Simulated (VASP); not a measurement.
# W (Im-3m) in VASP: notebook

The runs below take W through single point, relaxation of cell and atoms, with PBE.

All numbers are computed with VASP 6.6.1; they aren't measurements. Logs are shortened: lines on timing, memory, paths and dates and some standing lists are left out, and cuts for length are marked.

### 1 The cell of the first run

It takes space group Im-3m (No. 229, cubic). The conventional cell has a = 3.184 Å, b = 3.184 Å, c = 3.184 Å, α = 90.00°, β = 90.00°, γ = 90.00°. Within 3.6 Å of W (site symmetry m-3m) lie 14 W at 2.76 to 3.18 Å.

### 2 Single point, PBE

Contents of INCAR:

```
ALGO = Normal
EDIFF = 1E-6
ENCUT = 500
GGA = PE
GGA_COMPAT = False
ISIF = 2
ISMEAR = -1
LASPH = True
LCHARG = False
LREAL = False
LWAVE = False
NBANDS = 13
NELM = 120
PREC = Accurate
SIGMA = 0.15
```

Contents of KPOINTS:

```
k-points
0
Gamma
  18 18 18
```

Contents of POSCAR:

```
W
1.0
   -1.5920421371      1.5920421371      1.5920421371
    1.5920421371     -1.5920421371      1.5920421371
    1.5920421371      1.5920421371     -1.5920421371
W
1
Direct
    0.0000000000      0.0000000000      0.0000000000
```

Potentials or basis: VASP PAW PBE potentials, release 64 (W_sv).

On the command line:

```console
$ cat potpaw_PBE.64/W_sv/POTCAR > POTCAR
$ mpirun -np 1 vasp_std > vasp.out
```

OUTCAR:

```text
EDIFF = 1E-6
   ENCUT = 500
   GGA = PE
   ISIF = 2
   ISMEAR = -1
   LASPH = True
   LREAL = False
   NELM = 120
   PREC = Accurate

 ion  position               nearest neighbor table
   1  0.000  0.000  0.000-

  LATTYP: Found a body centered cubic cell.
 ALAT       =     3.1840842742

  Lattice vectors:

 A1 = (  -1.5920421371,   1.5920421371,   1.5920421371)
 A2 = (   1.5920421371,  -1.5920421371,   1.5920421371)
 A3 = (   1.5920421371,   1.5920421371,  -1.5920421371)

Analysis of symmetry for initial positions (statically):
=====================================================================
 Subroutine PRICEL returns:
 Original cell was already a primitive cell.

 Routine SETGRP: Setting up the symmetry group for a
 body centered cubic supercell.

 Subroutine GETGRP returns: Found 48 space group operations
 (whereof 48 operations were pure point group operations)
 out of a pool of 48 trial point group operations.

The static configuration has the point symmetry O_h .

Analysis of symmetry for dynamics (positions and initial velocities):
=====================================================================
 Subroutine PRICEL returns:
 Original cell was already a primitive cell.

 Routine SETGRP: Setting up the symmetry group for a
 body centered cubic supercell.

 Subroutine GETGRP returns: Found 48 space group operations
 (whereof 48 operations were pure point group operations)
 out of a pool of 48 trial point group operations.

The dynamic configuration has the point symmetry O_h .

 Subroutine INISYM returns: Found 48 space group operations
 (whereof 48 operations are pure point group operations),
 and found     1 'primitive' translations

----------------------------------------------------------------------------------------

                                     Primitive cell

  volume of cell :      16.1407

  direct lattice vectors                    reciprocal lattice vectors
    -1.592042137  1.592042137  1.592042137     0.000000000  0.314062039  0.314062039
     1.592042137 -1.592042137  1.592042137     0.314062039  0.000000000  0.314062039
     1.592042137  1.592042137 -1.592042137     0.314062039  0.314062039  0.000000000

  length of vectors
     2.757497869  2.757497869  2.757497869     0.444150795  0.444150795  0.444150795

  position of ions in fractional coordinates (direct lattice)
     0.000000000  0.000000000  0.000000000

  ion indices of the primitive-cell ions
   primitive index   ion index
                 1           1

----------------------------------------------------------------------------------------

 KPOINTS: k-points

Automatic generation of k-mesh.
 Grid dimensions read from file:
 generate k-points for:   18   18   18

 Generating k-lattice:

  Cartesian coordinates                     Fractional coordinates (reciprocal lattice)
     0.000000000  0.017447891  0.017447891     0.055555556  0.000000000  0.000000000
     0.017447891  0.000000000  0.017447891     0.000000000  0.055555556  0.000000000
     0.017447891  0.017447891  0.000000000     0.000000000  0.000000000  0.055555556

  Length of vectors
     0.024675044  0.024675044  0.024675044

  Shift w.r.t. Gamma in fractional coordinates (k-lattice)
     0.000000000  0.000000000  0.000000000

 Subroutine IBZKPT returns following result:
 ===========================================

 Found    195 irreducible k-points:

 Following reciprocal coordinates:
            Coordinates               Weight
  0.000000  0.000000  0.000000      1.000000
  0.055556  0.000000  0.000000     12.000000
  0.111111  0.000000  0.000000     12.000000
  0.166667  0.000000  0.000000     12.000000
  0.222222  0.000000  0.000000     12.000000
  0.277778  0.000000  0.000000     12.000000
[... 16 lines left out ...]
  0.333333  0.111111 -0.000000     48.000000
  0.388889  0.111111  0.000000     48.000000
 [... further k-points ...]
   k-points           NKPTS =    195   k-points in BZ     NKDIM =    195   number of bands    NBANDS=     13
   number of dos      NEDOS =    301   number of ions     NIONS =      1
   total plane-waves  NPLWV =   8000
   dimension x,y,z NGX =    20 NGY =   20 NGZ =   20
   dimension x,y,z NGXF=    40 NGYF=   40 NGZF=   40
   ions per type =               1
   NGX,Y,Z   is equivalent  to a cutoff of  12.06, 12.06, 12.06 a.u.
   NGXF,Y,Z  is equivalent  to a cutoff of  24.12, 24.12, 24.12 a.u.
 SYSTEM =  unknown system
   PREC   = accura    normal or accurate (medium, high low for compatibility)
   ISTART =      0    job   : 0-new  1-cont  2-samecut
   ICHARG =      2    charge: 1-file 2-atom 10-const
   ISPIN  =      1    spin polarized calculation?
   LNONCOLLINEAR =      F non collinear calculations
   LSORBIT =      F    spin-orbit coupling
   LASPH  =      T    aspherical Exc in radial PAW
   ENCUT  =  500.0 eV  36.75 Ry    6.06 a.u.   5.03  5.03  5.03*2*pi/ulx,y,z
   NELM   =    120;   NELMIN=  2; NELMDL= -5     # of ELM steps
   EDIFF  = 0.1E-05   stopping-criterion for ELM
   LREAL  =      F    real-space projection
   EDIFFG = 0.1E-04   stopping-criterion for IOM
   NSW    =      0    number of steps for IOM
   IBRION =     -1    ionic relax: 0-MD 1-quasi-New 2-CG
   NFREE  =      0    steps in history (QN), initial steepest desc. (CG)
   ISIF   =      2    stress and relaxation
   ISYM   =      2    0-nonsym 1-usesym 2-fastsym
   POTIM  = 0.5000    time-step for ionic-motion
   TEBEG  =    0.0;   TEEND  =   0.0 temperature during run
   PSTRESS=    0.0 pullay stress
   NELECT =      14.0000    total number of electrons
   NUPDOWN=      -1.0000    fix difference up-down
   EMIN   =  10.00;   EMAX   =-10.00  energy-range for DOS
   EFERMI =   0.00;   METHOD = LEGACY
   ISMEAR =    -1;   SIGMA  =   0.15  broadening in eV -4-tet -1-fermi 0-gaus
   EFERMI_NEDOS =   21; number of points for ismear=-14 and -15
   IALGO  =     38    algorithm
   IMIX   =      4    mixing-type and parameters
     AMIX     =   0.40;   BMIX     =  1.00
     AMIX_MAG =   1.60;   BMIX_MAG =  1.00
  volume/ion in A,a.u.               =      16.14       108.92
  Fermi-wavevector in a.u.,A,eV,Ry     =   1.561264  2.950361 33.164808  2.437545
  Thomas-Fermi vector in A             =   2.664355
   LORBIT       =      0    0 simple, 1 ext, 2 COOP (PROOUT), +10 PAW based schemes
   GGA     = PE    functional components
   LHFCALC =     F    Hartree Fock is set to
   AEXX    =    0.0000 exact exchange contribution
   IVDW    =     0    specifies the selected vdW correction
   LEPSILON=     F    determine dielectric tensor
   LRPA    =     F    only Hartree local field effects (RPA)
 non-spin polarized calculation
  energy-cutoff  :      500.00
  volume of cell :       16.14
 maximum number of plane-waves:       420
   NGX =  9   NGY =  9   NGZ =  9

 number of electron      14.0000000 magnetization

 Free energy of the ion-electron system (eV)
  ---------------------------------------------------
  ext. energy  EPLUGINS =         0.00000000
  ---------------------------------------------------
  free energy    TOTEN  =       -12.97008742 eV

  energy without entropy =      -12.93201639  energy(sigma->0) =      -12.95105190

 E-fermi :  11.1695     XC(G=0): -13.5383

 val. band max:       11.1640969392   @ k =  -0.1667   0.1667   0.1667
 cond. band min:      11.1727839518   @ k =  -0.1667   0.1667   0.0556
 fundamental gap:      0.0086870126
 Fermi energy:        11.1694982839

 k-point     1 :       0.0000    0.0000    0.0000
  band No.  band energies     occupation
      1     -63.0200      2.00000
      2     -26.6084      2.00000
      3     -26.6084      2.00000
      4     -26.6084      2.00000
      5       1.6467      2.00000
      6       9.9862      1.99925
      7       9.9862      1.99925
      8       9.9862      1.99925
      9      13.4041      0.00000
     10      13.4041      0.00000
     11      25.6591      0.00000
     12      25.6591      0.00000
     13      25.6591      0.00000

 k-point     2 :       0.0556    0.0000    0.0000
  band No.  band energies     occupation
      1     -63.0164      2.00000
      2     -26.6479      2.00000
      3     -26.6208      2.00000
      4     -26.6086      2.00000
      5       1.7934      2.00000
      6       9.8969      1.99959
      7       9.9664      1.99934
      8      10.1270      1.99808
      9      13.2606      0.00000
     10      13.4049      0.00000
     11      25.7843      0.00000
     12      25.9088      0.00000
     13      26.0168      0.00000

 k-point     3 :       0.1111    0.0000    0.0000
  band No.  band energies     occupation
      1     -63.0058      2.00000
      2     -26.7605      2.00000
      3     -26.6562      2.00000
      4     -26.6091      2.00000
      5       2.2175      2.00000
      6       9.6504      1.99992
      7       9.8806      1.99963
      8      10.5454      1.96929
      9      12.9524      0.00001
     10      13.4146      0.00000
     11      26.0972      0.00000
     12      26.6353      0.00000
     13      26.9278      0.00000
[... 305 lines left out ...]
 k-point    23 :       0.3333    0.1111   -0.0000
  band No.  band energies     occupation
      1     -62.9065      2.00000
      2     -27.6632      2.00000
      3     -26.9954      2.00000
      4     -26.6669      2.00000
      5       5.4440      2.00000
      6       7.9892      2.00000
      7       9.8578      1.99968
      8      13.0884      0.00001
      9      14.2419      0.00000
     10      16.4353      0.00000
     11      22.9832      0.00000
     12      24.4056      0.00000
     13      28.7363      0.00000

 k-point    24 :       0.3889    0.1111    0.0000
  band No.  band energies     occupation
      1     -62.8963      2.00000
      2     -27.7465      2.00000
      3     -27.0367      2.00000
      4     -26.6682      2.00000
      5       5.4517      2.00000
      6       7.8503      2.00000
      7      10.5695      1.96403
      8      13.1697      0.00000
      9      14.4632      0.00000
     10      17.4544      0.00000
     11      21.8520      0.00000
     12      23.6581      0.00000
     13      27.7349      0.00000

 [... further k-points ...]

------------------------ aborting loop because EDIFF is reached ----------------------------------------

  FORCE on cell =-STRESS in cart. coord.  units (eV):
  Direction    XX          YY          ZZ          XY          YZ          ZX
  --------------------------------------------------------------------------------------
  -------------------------------------------------------------------------------------
  Total        0.0489138      0.0489138      0.0489138     -0.0000000      0.0000000      0.0000000
  in kB        4.8553286      4.8553286      4.8553286     -0.0000000      0.0000000      0.0000000
  external PRESSURE =       4.8553286 kB  Pullay stress =       0.0000000 kB

 VOLUME and BASIS-vectors are now :
 -----------------------------------------------------------------------------
  energy-cutoff  :      500.00
  volume of cell :       16.14
      direct lattice vectors                 reciprocal lattice vectors
    -1.592042137  1.592042137  1.592042137     0.000000000  0.314062039  0.314062039
     1.592042137 -1.592042137  1.592042137     0.314062039  0.000000000  0.314062039
     1.592042137  1.592042137 -1.592042137     0.314062039  0.314062039  0.000000000

 POSITION                                       TOTAL-FORCE (eV/Angst)
 -----------------------------------------------------------------------------------
      0.00000      0.00000      0.00000        -0.000000      0.000000      0.000000
 -----------------------------------------------------------------------------------
    total drift:                                0.000000     -0.000000      0.000000

  FREE ENERGIE OF THE ION-ELECTRON SYSTEM (eV)
  ---------------------------------------------------
  free  energy   TOTEN  =       -12.9700874228 eV

  energy  without entropy=      -12.9320163872  energy(sigma->0) =      -12.95105190
```

It took 22 s on 1 thread of Intel Xeon 8481C, shared host; peak memory 0.15 GiB.

What came out:

* Free energy: -12.9701 eV
* Pressure: 0.5 GPa
* Band gap on the k mesh: zero (bands 7 and 8 overlap by 6.24 eV)

Levels at points of the mesh, in eV from the Fermi level:
```
           k point  band 5  band 6  band 7  band 8  band 9  band 10
(0.00, 0.00, 0.00)   -9.52   -1.18   -1.18   -1.18    2.23     2.23
(0.50, 0.00, 0.00)   -6.14   -3.47    0.63    2.12    3.07     6.01
(0.50, 0.50, 0.50)   -5.68   -5.68    5.05    5.05    5.05     8.12
```

Caveat: spin-orbit coupling is left out, which moves the levels of the heavy elements.

### 3 Relaxation of cell and atoms, PBE

Contents of INCAR:

```
  PREC = Accurate
  ENCUT = 500
  EDIFF = 1E-7
  ISMEAR = -1
  SIGMA = 0.15
  LREAL = False
  LASPH = True
  NELM = 120
  ALGO = Normal
  ISIF = 3
  LWAVE = False
  LCHARG = False
  GGA = PE
  IBRION = 2
  NSW = 80
  EDIFFG = -0.001
  GGA_COMPAT = False
  NELMIN = 4
```

Contents of KPOINTS:

```
Automatic mesh
0
Gamma
  18 18 18
```

Contents of POSCAR:

```
W
1.0
   -1.5917776115      1.5917776115      1.5917776115
    1.5917776115     -1.5917776115      1.5917776115
    1.5917776115      1.5917776115     -1.5917776115
W
1
Direct
    0.0000000000      0.0000000000      0.0000000000
```

Potentials or basis: VASP PAW PBE potentials, release 64 (W_sv).

On the command line:

```console
$ cat potpaw_PBE.64/W_sv/POTCAR > POTCAR
$ mpirun -np 1 vasp_std > vasp.out
```

OUTCAR:

```text
PREC = Accurate
   ENCUT = 500
   EDIFF = 1E-7
   ISMEAR = -1
   LREAL = False
   LASPH = True
   NELM = 120
   ISIF = 3
   GGA = PE
   IBRION = 2
   NSW = 80
   EDIFFG = -0.001
   NELMIN = 4

 ion  position               nearest neighbor table
   1  0.000  0.000  0.000-

  LATTYP: Found a body centered cubic cell.
 ALAT       =     3.1835552230

  Lattice vectors:

 A1 = (  -1.5917776115,   1.5917776115,   1.5917776115)
 A2 = (   1.5917776115,  -1.5917776115,   1.5917776115)
 A3 = (   1.5917776115,   1.5917776115,  -1.5917776115)

Analysis of symmetry for initial positions (statically):
=====================================================================
 Subroutine PRICEL returns:
 Original cell was already a primitive cell.

 Routine SETGRP: Setting up the symmetry group for a
 body centered cubic supercell.

 Subroutine GETGRP returns: Found 48 space group operations
 (whereof 48 operations were pure point group operations)
 out of a pool of 48 trial point group operations.

The static configuration has the point symmetry O_h .

Analysis of symmetry for dynamics (positions and initial velocities):
=====================================================================
 Subroutine PRICEL returns:
 Original cell was already a primitive cell.

 Routine SETGRP: Setting up the symmetry group for a
 body centered cubic supercell.

 Subroutine GETGRP returns: Found 48 space group operations
 (whereof 48 operations were pure point group operations)
 out of a pool of 48 trial point group operations.

The dynamic configuration has the point symmetry O_h .

 Subroutine INISYM returns: Found 48 space group operations
 (whereof 48 operations are pure point group operations),
 and found     1 'primitive' translations

----------------------------------------------------------------------------------------

                                     Primitive cell

[... 127 lines left out ...]

 number of electron      14.0000000 magnetization

 Free energy of the ion-electron system (eV)
  ---------------------------------------------------
  ext. energy  EPLUGINS =         0.00000000
  ---------------------------------------------------
  free energy    TOTEN  =       -12.97005226 eV

  energy without entropy =      -12.93199073  energy(sigma->0) =      -12.95102149

------------------------ aborting loop because EDIFF is reached ----------------------------------------

  FORCE on cell =-STRESS in cart. coord.  units (eV):
  Direction    XX          YY          ZZ          XY          YZ          ZX
  --------------------------------------------------------------------------------------
  -------------------------------------------------------------------------------------
  Total        0.0653392      0.0653392      0.0653392      0.0000000      0.0000000     -0.0000000
  in kB        6.4889948      6.4889948      6.4889948      0.0000000      0.0000000     -0.0000000
  external PRESSURE =       6.4889948 kB  Pullay stress =       0.0000000 kB
[... 57 lines left out ...]
--------------------------------------- Ionic step        3  -------------------------------------------

 number of electron      14.0000000 magnetization

 Free energy of the ion-electron system (eV)
  ---------------------------------------------------
  ext. energy  EPLUGINS =         0.00000000
  ---------------------------------------------------
  free energy    TOTEN  =       -12.97011944 eV

  energy without entropy =      -12.93201963  energy(sigma->0) =      -12.95106953

 E-fermi :  11.1464     XC(G=0): -13.5293

 val. band max:       11.1416791905   @ k =  -0.1667   0.1667   0.1667
 cond. band min:      11.1500561461   @ k =  -0.1667   0.1667   0.0556
 fundamental gap:      0.0083769556
 Fermi energy:        11.1463960518

 k-point     1 :       0.0000    0.0000    0.0000
  band No.  band energies     occupation
      1     -63.0450      2.00000
      2     -26.6356      2.00000
      3     -26.6356      2.00000
      4     -26.6356      2.00000
      5       1.6327      2.00000
      6       9.9659      1.99924
      7       9.9659      1.99924
      8       9.9659      1.99924
      9      13.3775      0.00000
     10      13.3775      0.00000
     11      25.6325      0.00000
[... 309 lines left out ...]
 k-point    24 :       0.3889    0.1111    0.0000
  band No.  band energies     occupation
      1     -62.9222      2.00000
      2     -27.7677      2.00000
      3     -27.0617      2.00000
      4     -26.6951      2.00000
      5       5.4380      2.00000
      6       7.8346      2.00000
      7      10.5446      1.96445
      8      13.1428      0.00000
      9      14.4330      0.00000
     10      17.4175      0.00000
     11      21.8065      0.00000

 [... further k-points ...]

------------------------ aborting loop because EDIFF is reached ----------------------------------------

  FORCE on cell =-STRESS in cart. coord.  units (eV):
  Direction    XX          YY          ZZ          XY          YZ          ZX
  --------------------------------------------------------------------------------------
  -------------------------------------------------------------------------------------
  Total        0.0009527      0.0009527      0.0009527     -0.0000000      0.0000000     -0.0000000
  in kB        0.0944134      0.0944134      0.0944134     -0.0000000      0.0000000     -0.0000000
  external PRESSURE =       0.0944134 kB  Pullay stress =       0.0000000 kB
[... 16 lines left out ...]
  FREE ENERGIE OF THE ION-ELECTRON SYSTEM (eV)
  ---------------------------------------------------
  free  energy   TOTEN  =       -12.9701194400 eV

  energy  without entropy=      -12.9320196267  energy(sigma->0) =      -12.95106953

 reached required accuracy - stopping structural energy minimisation
```

CONTCAR:

```text
W
   1.00000000000000
    -1.5928910321849177    1.5928910321849177    1.5928910321849177
     1.5928910321849177   -1.5928910321849177    1.5928910321849177
     1.5928910321849177    1.5928910321849177   -1.5928910321849177
  W
     1
Direct
     0.0000000000000000    0.0000000000000000    0.0000000000000000

  0.00000000E+00  0.00000000E+00  0.00000000E+00
```

It took 45 s on 1 thread of Intel Xeon 8481C, shared host; peak memory 0.16 GiB.

Results:

| Item | Value |
| --- | --- |
| Free energy | -12.9701 eV |
| Relaxed volume | 16.17 Å³/atom |
| Relaxed cell | a = 2.759 Å, b = 2.759 Å, c = 2.759 Å, α = 109.47°, β = 109.47°, γ = 109.47° |
| Space group after relaxing (to 0.1 Å) | Im-3m (No. 229) |
| Energy gained by relaxing | 0.1 meV/atom |
| Ionic steps | 3 |
| Pressure after relaxing | 0.0 GPa |
| Band gap on the k mesh | zero (bands 7 and 8 overlap by 6.22 eV) |

Final structure:
```cif
data_structure
_symmetry_space_group_name_H-M 'P 1'
_symmetry_Int_Tables_number 1
_cell_length_a 2.7590
_cell_length_b 2.7590
_cell_length_c 2.7590
_cell_angle_alpha 109.471
_cell_angle_beta 109.471
_cell_angle_gamma 109.471
_cell_volume 16.17
loop_
_atom_site_label
_atom_site_type_symbol
_atom_site_fract_x
_atom_site_fract_y
_atom_site_fract_z
_atom_site_occupancy
W1 W 0.00000 0.00000 0.00000 1
```

Caveat: spin-orbit coupling is left out, which moves the levels of the heavy elements.

[end of part 1 of 2]

The gap in the log of VASP goes by the Fermi energy; the results here count the filled bands.